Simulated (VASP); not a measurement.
Crystal: Ni.

```xyz
1
Lattice="0.0000 1.7331 1.7331 1.7331 0.0000 1.7331 1.7331 1.7331 0.0000" Properties=species:S:1:pos:R:3 pbc="T T T"
Ni    0.0000    0.0000    0.0000
```

Base run:

* Program: VASP 6.6.1
* Functional: r2SCAN
* Potentials or basis: VASP PAW PBE potentials, release 64 (Ni)
* Cutoff: 520 eV
* k mesh: 15 × 15 × 15
* Occupations: gaussian, width 0.1 eV
* Spin: no spin polarisation

Its results: band gap on the k mesh zero (bands 5 and 6 overlap by 1.12 eV); pressure 0.1 GPa.

**Question.** The run is repeated on the same cell with these changes: occupations from gaussian, width 0.1 eV to gaussian, width 0.3 eV. What comes out?

**Answer.** Band gap on the k mesh zero (bands 5 and 6 overlap by 1.11 eV); pressure 0.8 GPa.

Caveats: the PAW data sets were made with another functional, which shifts forces and pressure a little; the run has no spin polarisation; so wide a smearing shifts energies and pressures (at least some runs).

Of two timed runs behind this (r2SCAN single point), the shorter needed 31 s of wall time and the longer 32 s, on one MPI rank of Intel Xeon 6975P-C (Granite Rapids). Launch command: `mpirun -np 1 vasp_std > vasp.out`. The hosts were shared with other jobs.
